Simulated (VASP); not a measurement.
Input of a VASP 6.6.1 run:

File INCAR:

```
SYSTEM = LuN
ALGO = Normal
DIPOL = 0.5 0.5 0.500
EDIFF = 1E-6
ENCUT = 520
GGA = PS
IDIPOL = 3
ISIF = 2
ISMEAR = 0
LASPH = .True.
LCHARG = .False.
LDIPOL = .True.
LREAL = Auto
LWAVE = .False.
NBANDS = 134
NELM = 100
PREC = Accurate
SIGMA = 0.03
```

Contents of KPOINTS:

```
k-points
0
Gamma
  8 6 1
  0 0 0
```

POSCAR

```
LuN
1.0
    3.3246360705      0.0000000000      0.0000000000
    0.0000000000      4.7017454809      0.0000000000
    0.0000000000      0.0000000000     25.6362249076
Lu N
8 8
Direct
    0.0000000000      0.0000000000      0.2730511230
    0.5000000000      0.5000000000      0.3378920010
    0.0000000000      1.0000000000      0.4027367483
    0.5000000000      0.5000000000      0.4675776264
    0.0000000000      1.0000000000      0.5324223736
    0.5000000000      0.5000000000      0.5972632517
    0.0000000000      0.0000000000      0.6621079990
    0.5000000000      0.5000000000      0.7269488770
    0.0000000000      0.5000000000      0.2730511230
    0.5000000000      0.0000000000      0.3378920010
    0.0000000000      0.5000000000      0.4027367483
    0.5000000000      1.0000000000      0.4675776264
    0.0000000000      0.5000000000      0.5324223736
    0.5000000000      0.0000000000      0.5972632517
    0.0000000000      0.5000000000      0.6621079990
    0.5000000000      1.0000000000      0.7269488770
```

Potentials or basis: VASP PAW PBE potentials, release 64 (Lu, N).

Command:

```sh
$ cat potpaw_PBE.64/Lu/POTCAR potpaw_PBE.64/N/POTCAR > POTCAR
$ mpirun -np 1 vasp_std > vasp.out
```

(1) Estimate the band gap on the k mesh.

(2) Estimate the largest force.

Results:

(1) zero (band 120 reaches 0.67 eV, above the bottom of band 121 at 0.63 eV).

(2) 1.427 eV/Å.

Caveat: the PAW data sets were made with another functional, which shifts forces and pressure a little; spin-orbit coupling is left out, which moves the levels of the heavy elements.

Run time: the PBEsol single point behind this (16 atoms in its input) took 45 min on one MPI rank of AMD EPYC 9R14 (Zen 4). The host was shared, so the time is rough.
